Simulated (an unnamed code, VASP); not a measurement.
## Two plane-wave programs on SrO3

INCAR

```
ALGO = Normal
EDIFF = 1E-7
EDIFFG = -0.04
ENCUT = 600
GGA = PE
IBRION = 2
ISIF = 3
ISMEAR = 0
ISPIN = 2
LASPH = True
LCHARG = False
LORBIT = 11
LREAL = False
LWAVE = False
MAGMOM = 0 0 1 1 1 1 1 1
NELM = 150
NSW = 90
PREC = Accurate
SIGMA = 0.1
```

Contents of KPOINTS:

```
k-points
0
Gamma
  4 4 4
```

The input POSCAR:

```
SrO3
1.0
   -3.3269602900      3.3269602900      4.7050323700
    3.3269602900     -3.3269602900      4.7050323700
    3.3269602900      3.3269602900     -4.7050323700
Sr O
2 6
Direct
    0.5000000000      0.5000000000      0.0000000000
    0.0000000000      0.0000000000      0.0000000000
    0.2687712700      0.7687712700      0.0375425400
    0.7687712700      0.7312287300      0.5000000000
    0.7500000000      0.7500000000      0.0000000000
    0.7312287300      0.2312287300      0.9624574600
    0.2312287300      0.2687712700      0.5000000000
    0.2500000000      0.2500000000      0.0000000000
```

Input for the unnamed code:

```yaml
crystal:
  lattice:
    - [-3.32696029, 3.32696029, 4.70503237]
    - [3.32696029, -3.32696029, 4.70503237]
    - [3.32696029, 3.32696029, -4.70503237]
  atoms:
    - { symbol: Sr, position: [0.5, 0.5, 0.0] }
    - { symbol: Sr, position: [0.0, 0.0, 0.0] }
    - { symbol: O, position: [0.26877127, 0.76877127, 0.03754254], spin: 1.0 }
    - { symbol: O, position: [0.76877127, 0.73122873, 0.5], spin: 1.0 }
    - { symbol: O, position: [0.75, 0.75, 0.0], spin: 1.0 }
    - { symbol: O, position: [0.73122873, 0.23122873, 0.96245746], spin: 1.0 }
    - { symbol: O, position: [0.23122873, 0.26877127, 0.5], spin: 1.0 }
    - { symbol: O, position: [0.25, 0.25, 0.0], spin: 1.0 }
basis:
  ecutwfc: 420
kpoints:
  mp_grid: { grid: [4, 4, 4] }
hamiltonian:
  xc: pbe
scf:
  occupations: { method: gaussian, width: 0.1 }
  lower_state_search: "off"
output:
  forces: true
  stress: true
  eigenvalues: true
  populations: true
magnetization:
  spin_polarized: true
relax:
  adjacent_minimum: "off"
  f_tol: 0.04
  max_steps: 70
  cell: { stress_tol: 0.4 }
```

Alike in both runs: task relaxation of cell and atoms; functional PBE; k mesh 4 × 4 × 4; occupations gaussian, width 0.1 eV; collinear spin.

```csv
,VASP,unnamed code
version,VASP 6.6.1,unnamed code
potentials or method,"VASP PAW PBE potentials, release 64 (Sr_sv, O), cutoff 600 eV","scalar-relativistic, plane waves, PAW"
valence electrons in the cell,56,56
```

VASP gave:

```
gap on the k mesh at the Fermi level, each at its own relaxed structure (eV) : none
net moment per atom (μB)                                                     : 1.00
size of the moment on the site where the two differ most (μB)                : 1.05
relaxed volume (Å³/atom)                                                     : 31.91
relaxed length of the cell vector where the two differ most in proportion (Å)              : 7.119
```

Estimate the unnamed code's values.

gap on the k mesh at the Fermi level, each at its own relaxed structure (eV): none; net moment per atom (μB): 0.50; size of the moment on the site where the two differ most (μB): 0.37; relaxed volume (Å³/atom): 22.23; relaxed length of the cell vector where the two differ most in proportion (Å): 6.344.

The net moments are unlike, so the other rows may belong to different states. Site moments also hang on the region over which each program counts them. A gap of «none» marks a metal or a gap that the smearing closes.

Noted on VASP's run: the volume moved by over 15 %.

Cost of the runs:

- unnamed code: 5.0 min of wall time on 1 thread of an Arm Neoverse V2, started by `dft run input.yaml --threads 1 --pin off --max-ram 2560MiB --backend cpu --events-out ev --progress --plain --runs-dir out`.

Each time is that of a single run on a host shared with other jobs, which can slow it. The unnamed code's time covers its whole relaxation, of 18 steps. The unnamed code was a development build.
